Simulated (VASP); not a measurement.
# Sn in VASP: notebook

Sn is run at these levels: PBE; tasks: electric field gradients.

All numbers are computed with VASP 6.6.1; they aren't measurements. Logs are shortened: lines on timing, memory, paths and dates and some standing lists are left out, and cuts for length are marked.

### 1 The cell of the first run

The structure is tetragonal, space group I4_1/amd (No. 141). The conventional cell has a = 5.812 Å, b = 5.812 Å, c = 3.171 Å, α = 90.00°, β = 90.00°, γ = 90.00°. Sn (site symmetry -4m2) has 10 Sn at 3.01 to 3.76 Å within 4.0 Å.

### 2 Electric field gradients, PBE (26.78 Å³/atom)

The input, INCAR:

```
SYSTEM = Sn
PREC     = Accurate       ! precision mode
ENCUT    = 520            ! plane-wave cutoff, eV
EDIFF    = 1E-8           ! SCF threshold, eV
ISMEAR   = -1             ! smearing method
SIGMA    = 0.05           ! smearing width, eV
LREAL    = .FALSE.        ! projectors in reciprocal space
LASPH    = .TRUE.         ! aspherical terms in the spheres
NELM     = 60             ! most SCF steps
ALGO     = Normal         ! electronic algorithm
ISIF     = 2              ! what is computed and relaxed
LWAVE    = .FALSE.        ! write WAVECAR
LCHARG   = .FALSE.        ! write CHGCAR
GGA      = PE             ! functional
LEFG     = .TRUE.       
NBANDS   = 21             ! bands
```

The input, KPOINTS:

```
Automatic mesh
0
G
  15 15 15
  0 0 0
```

The input, POSCAR:

```
Sn
1.0
   -2.9060979205      2.9060979205      1.5853300606
    2.9060979205     -2.9060979205      1.5853300606
    2.9060979205      2.9060979205     -1.5853300606
Sn
2
Direct
    0.0000000000      0.0000000000      0.0000000000
    0.7500000000      0.2500000000      0.5000000000
```

Potentials or basis: VASP PAW PBE potentials, release 64 (Sn_d).

Run with:

```bash
cat potpaw_PBE.64/Sn_d/POTCAR > POTCAR
mpirun -np 1 vasp_std > vasp.out
```

OUTCAR:

```text
SYSTEM = Sn
   PREC = Accurate
   ENCUT = 520
   EDIFF = 1E-8
   ISMEAR = -1
   LREAL = .FALSE.
   LASPH = .TRUE.
   NELM = 60
   ISIF = 2
   GGA = PE

 ion  position               nearest neighbor table
   1  0.000  0.000  0.000-   2 3.01   2 3.01   2 3.01   2 3.01   2 3.76   2 3.76   2 3.76   2 3.76

   2  0.750  0.250  0.500-   1 3.01   1 3.01   1 3.01   1 3.01   1 3.76   1 3.76   1 3.76   1 3.76

  LATTYP: Found a body centered tetragonal cell.
 ALAT       =     5.8121958410
 C/A-ratio  =     0.5455184594

  Lattice vectors:

 A1 = (  -2.9060979205,   2.9060979205,   1.5853300606)
 A2 = (   2.9060979205,  -2.9060979205,   1.5853300606)
 A3 = (   2.9060979205,   2.9060979205,  -1.5853300606)

Analysis of symmetry for initial positions (statically):
=====================================================================
 Subroutine PRICEL returns:
 Original cell was already a primitive cell.

 Routine SETGRP: Setting up the symmetry group for a
 body centered tetragonal supercell.

 Subroutine GETGRP returns: Found 16 space group operations
 (whereof  8 operations were pure point group operations)
 out of a pool of 16 trial point group operations.

The static configuration has the point symmetry D_2d.
 The point group associated with its full space group is D_4h.

Analysis of symmetry for dynamics (positions and initial velocities):
=====================================================================
 Subroutine PRICEL returns:
 Original cell was already a primitive cell.

 Routine SETGRP: Setting up the symmetry group for a
 body centered tetragonal supercell.

 Subroutine GETGRP returns: Found 16 space group operations
 (whereof  8 operations were pure point group operations)
 out of a pool of 16 trial point group operations.

The dynamic configuration has the point symmetry D_2d.
 The point group associated with its full space group is D_4h.

 Subroutine INISYM returns: Found 16 space group operations
 (whereof  8 operations are pure point group operations),
 and found     1 'primitive' translations

----------------------------------------------------------------------------------------

                                     Primitive cell

  volume of cell :      53.5550

  direct lattice vectors                    reciprocal lattice vectors
    -2.906097921  2.906097921  1.585330061     0.000000000  0.172052014  0.315391736
     2.906097921 -2.906097921  1.585330061     0.172052014  0.000000000  0.315391736
     2.906097921  2.906097921 -1.585330061     0.172052014  0.172052014  0.000000000

  length of vectors
     4.405006430  4.405006430  4.405006430     0.359268483  0.359268483  0.243318292

  position of ions in fractional coordinates (direct lattice)
     0.000000000  0.000000000  0.000000000
     0.750000000  0.250000000  0.500000000

  ion indices of the primitive-cell ions
   primitive index   ion index
                 1           1
                 2           2

----------------------------------------------------------------------------------------

 KPOINTS: Automatic mesh

Automatic generation of k-mesh.
 Grid dimensions read from file:
 generate k-points for:   15   15   15

 Generating k-lattice:

  Cartesian coordinates                     Fractional coordinates (reciprocal lattice)
     0.000000000  0.011470134  0.021026116     0.066666667  0.000000000 -0.000000000
     0.011470134  0.000000000  0.021026116     0.000000000  0.066666667 -0.000000000
     0.011470134  0.011470134  0.000000000     0.000000000  0.000000000  0.066666667

  Length of vectors
     0.023951232  0.023951232  0.016221219

  Shift w.r.t. Gamma in fractional coordinates (k-lattice)
     0.000000000  0.000000000  0.000000000

 Subroutine IBZKPT returns following result:
 ===========================================

 Found    288 irreducible k-points:

 Following reciprocal coordinates:
            Coordinates               Weight
  0.000000  0.000000  0.000000      1.000000
  0.066667  0.000000  0.000000      8.000000
  0.133333 -0.000000  0.000000      8.000000
  0.200000  0.000000 -0.000000      8.000000
  0.266667 -0.000000  0.000000      8.000000
  0.333333  0.000000 -0.000000      8.000000
[... 16 lines left out ...]
  0.133333  0.133333  0.000000      8.000000
  0.200000  0.133333 -0.000000     16.000000
 [... further k-points ...]
   k-points           NKPTS =    288   k-points in BZ     NKDIM =    288   number of bands    NBANDS=     21
   number of dos      NEDOS =    301   number of ions     NIONS =      2
   total plane-waves  NPLWV =  46656
   dimension x,y,z NGX =    36 NGY =   36 NGZ =   36
   dimension x,y,z NGXF=    72 NGYF=   72 NGZF=   72
   ions per type =               2
   NGX,Y,Z   is equivalent  to a cutoff of  13.59, 13.59, 13.59 a.u.
   NGXF,Y,Z  is equivalent  to a cutoff of  27.17, 27.17, 27.17 a.u.
 SYSTEM =  Sn
   PREC   = accura    normal or accurate (medium, high low for compatibility)
   ISTART =      0    job   : 0-new  1-cont  2-samecut
   ICHARG =      2    charge: 1-file 2-atom 10-const
   ISPIN  =      1    spin polarized calculation?
   LNONCOLLINEAR =      F non collinear calculations
   LSORBIT =      F    spin-orbit coupling
   LASPH  =      T    aspherical Exc in radial PAW
   ENCUT  =  520.0 eV  38.22 Ry    6.18 a.u.   8.19  8.19  8.19*2*pi/ulx,y,z
   NELM   =     60;   NELMIN=  2; NELMDL= -5     # of ELM steps
   EDIFF  = 0.1E-07   stopping-criterion for ELM
   LREAL  =      F    real-space projection
   EDIFFG = 0.1E-06   stopping-criterion for IOM
   NSW    =      0    number of steps for IOM
   IBRION =     -1    ionic relax: 0-MD 1-quasi-New 2-CG
   NFREE  =      0    steps in history (QN), initial steepest desc. (CG)
   ISIF   =      2    stress and relaxation
   ISYM   =      2    0-nonsym 1-usesym 2-fastsym
   POTIM  = 0.5000    time-step for ionic-motion
   TEBEG  =    0.0;   TEEND  =   0.0 temperature during run
   PSTRESS=    0.0 pullay stress
   NELECT =      28.0000    total number of electrons
   NUPDOWN=      -1.0000    fix difference up-down
   EMIN   =  10.00;   EMAX   =-10.00  energy-range for DOS
   EFERMI =   0.00;   METHOD = LEGACY
   ISMEAR =    -1;   SIGMA  =   0.05  broadening in eV -4-tet -1-fermi 0-gaus
   EFERMI_NEDOS =   21; number of points for ismear=-14 and -15
   IALGO  =     38    algorithm
   IMIX   =      4    mixing-type and parameters
     AMIX     =   0.40;   BMIX     =  1.00
     AMIX_MAG =   1.60;   BMIX_MAG =  1.00
  volume/ion in A,a.u.               =      26.78       180.70
  Fermi-wavevector in a.u.,A,eV,Ry     =   1.318846  2.492258 23.665362  1.739355
  Thomas-Fermi vector in A             =   2.448787
   LORBIT       =      0    0 simple, 1 ext, 2 COOP (PROOUT), +10 PAW based schemes
   GGA     = PE    functional components
   LHFCALC =     F    Hartree Fock is set to
   AEXX    =    0.0000 exact exchange contribution
   IVDW    =     0    specifies the selected vdW correction
   LEPSILON=     F    determine dielectric tensor
   LRPA    =     F    only Hartree local field effects (RPA)
 non-spin polarized calculation
  energy-cutoff  :      520.00
  volume of cell :       53.56
 maximum number of plane-waves:      1463
 NGX is ok and might be reduce to    36

 number of electron      28.0000008 magnetization

 Free energy of the ion-electron system (eV)
  ---------------------------------------------------
  ext. energy  EPLUGINS =         0.00000000
  ---------------------------------------------------
  free energy    TOTEN  =        -7.58199503 eV

  energy without entropy =       -7.57463351  energy(sigma->0) =       -7.57831427

 E-fermi :   8.1451     XC(G=0): -10.3683

 val. band max:        8.1450392994   @ k =  -0.1333  -0.2000   0.1333
 cond. band min:       8.1477332063   @ k =   0.2000   0.0000  -0.0000
 fundamental gap:      0.0026939069
 Fermi energy:         8.1450687319

 k-point     1 :       0.0000    0.0000    0.0000
  band No.  band energies     occupation
      1     -13.5363      2.00000
      2     -13.4483      2.00000
      3     -13.4058      2.00000
      4     -13.3921      2.00000
      5     -13.2376      2.00000
      6     -13.2376      2.00000
[... 13 lines left out ...]
     20      18.0757      0.00000
     21      18.7388      0.00000

 k-point     2 :       0.0667    0.0000    0.0000
  band No.  band energies     occupation
      1     -13.5335      2.00000
      2     -13.4390      2.00000
      3     -13.4024      2.00000
      4     -13.3812      2.00000
      5     -13.2446      2.00000
      6     -13.2437      2.00000
[... 13 lines left out ...]
     20      17.8276      0.00000
     21      17.9611      0.00000

 k-point     3 :       0.1333   -0.0000    0.0000
  band No.  band energies     occupation
      1     -13.5248      2.00000
      2     -13.4138      2.00000
      3     -13.3927      2.00000
      4     -13.3531      2.00000
      5     -13.2607      2.00000
      6     -13.2529      2.00000
[... 13 lines left out ...]
     20      16.7373      0.00000
     21      16.8779      0.00000

 k-point     4 :       0.2000    0.0000   -0.0000
  band No.  band energies     occupation
      1     -13.5111      2.00000
      2     -13.3811      2.00000
      3     -13.3786      2.00000
      4     -13.3245      2.00000
      5     -13.2808      2.00000
      6     -13.2513      2.00000
[... 13 lines left out ...]
     20      15.8600      0.00000
     21      16.6138      0.00000

 k-point     5 :       0.2667   -0.0000    0.0000
  band No.  band energies     occupation
      1     -13.4952      2.00000
      2     -13.3637      2.00000
      3     -13.3556      2.00000
      4     -13.3198      2.00000
      5     -13.2996      2.00000
      6     -13.2562      2.00000
[... 13 lines left out ...]
     20      15.2135      0.00000
     21      17.0059      0.00000
[... 382 lines left out ...]
     20      17.8966      0.00000
     21      18.1178      0.00000

 k-point    22 :      -0.0667    0.0667    0.0000
  band No.  band energies     occupation
      1     -13.5325      2.00000
      2     -13.4490      2.00000
      3     -13.4025      2.00000
      4     -13.3946      2.00000
      5     -13.2394      2.00000
      6     -13.2354      2.00000
[... 13 lines left out ...]
     20      18.3358      0.00000
     21      18.6691      0.00000

 k-point    23 :       0.1333    0.1333    0.0000
  band No.  band energies     occupation
      1     -13.5053      2.00000
      2     -13.3707      2.00000
      3     -13.3522      2.00000
      4     -13.3027      2.00000
      5     -13.2853      2.00000
      6     -13.2723      2.00000
[... 13 lines left out ...]
     20      15.5846      0.00000
     21      15.8969      0.00000

 k-point    24 :       0.2000    0.1333   -0.0000
  band No.  band energies     occupation
      1     -13.4927      2.00000
      2     -13.3580      2.00000
      3     -13.3522      2.00000
      4     -13.3052      2.00000
      5     -13.2991      2.00000
      6     -13.2810      2.00000
[... 13 lines left out ...]
     20      15.3208      0.00000
     21      16.2562      0.00000

 [... further k-points ...]
[... 5 lines left out ...]
  --------------------------------------------------------------------------------------
  -------------------------------------------------------------------------------------
  Total        1.1897653      1.1897653      0.8406992      0.0000000     -0.0000000      0.0000000
  in kB       35.5935821     35.5935821     25.1507564      0.0000000     -0.0000000      0.0000000
  external PRESSURE =      32.1126402 kB  Pullay stress =       0.0000000 kB

 VOLUME and BASIS-vectors are now :
 -----------------------------------------------------------------------------
  energy-cutoff  :      520.00
  volume of cell :       53.56
      direct lattice vectors                 reciprocal lattice vectors
    -2.906097921  2.906097921  1.585330061     0.000000000  0.172052014  0.315391736
     2.906097921 -2.906097921  1.585330061     0.172052014  0.000000000  0.315391736
     2.906097921  2.906097921 -1.585330061     0.172052014  0.172052014  0.000000000

 POSITION                                       TOTAL-FORCE (eV/Angst)
 -----------------------------------------------------------------------------------
      0.00000      0.00000      0.00000         0.000000     -0.000000     -0.000000
      0.00000      2.90610      0.79267        -0.000000      0.000000      0.000000
 -----------------------------------------------------------------------------------
    total drift:                               -0.000000      0.000000     -0.000000

  FREE ENERGIE OF THE ION-ELECTRON SYSTEM (eV)
  ---------------------------------------------------
  free  energy   TOTEN  =        -7.5819950306 eV

  energy  without entropy=       -7.5746335130  energy(sigma->0) =       -7.57831427

 Electric field gradients (V/A^2)
---------------------------------------------------------------------
 ion       V_xx      V_yy      V_zz      V_xy      V_xz      V_yz
---------------------------------------------------------------------
   1     -22.363   -22.363    44.726     0.001     0.000     0.000
   2     -22.363   -22.363    44.726     0.001     0.000     0.000
---------------------------------------------------------------------

 Electric field gradients after diagonalization (V/A^2)
 (convention: |V_zz| > |V_xx| > |V_yy|)
----------------------------------------------------------------------
 ion       V_xx      V_yy      V_zz     asymmetry (V_yy - V_xx)/ V_zz
----------------------------------------------------------------------
   1     -22.364   -22.362    44.726       0.000
   2     -22.364   -22.362    44.726       0.000
----------------------------------------------------------------------

           NMR quadrupolar parameters

 Cq : quadrupolar parameter    Cq=e*Q*V_zz/h
 eta: asymmetry parameters     (V_yy - V_xx)/ V_zz
 Q  : nuclear electric quadrupole moment in mb (millibarn)
----------------------------------------------------------------------
 ion       Cq(MHz)       eta       Q (mb)
----------------------------------------------------------------------
   1       0.108       0.000       1.000
   2       0.108       0.000       1.000
----------------------------------------------------------------------
```

Run time: 5.2 min. Hardware: 1 thread of Intel Xeon Platinum 8259CL at 2.50GHz (Skylake/Cascade Lake), shared host; peak memory 0.39 GiB.

Results:

```yaml
Free_energy: -7.5820 eV
Pressure: 3.2 GPa
Band_gap_on_the_k_mesh: zero (bands 14 and 15 overlap by 4.37 eV)
Largest_electric_field_gradient_by_atom: Sn +44.7 V/Å²
```

Levels at points of the mesh, in eV from the Fermi level:
```tsv
k point	band 11	band 12	band 13	band 14	band 15	band 16	band 17	band 18
(0.00, 0.00, 0.00)	-11.24	-3.58	-2.01	-2.01	2.96	6.31	6.31	6.91
```

Electric field gradients, principal values (V/Å²):
```
atom    least   middle  greatest (by size)
1 Sn  -22.362  -22.364              44.726
2 Sn  -22.362  -22.364              44.726
```

Caveat: the cell stands under pressure; without QUAD_EFG the Cq values of the log hold for a quadrupole moment of 1 mb, not for the nuclei; spin-orbit coupling is left out, which moves the levels of the heavy elements.

[end of part 1 of 2]
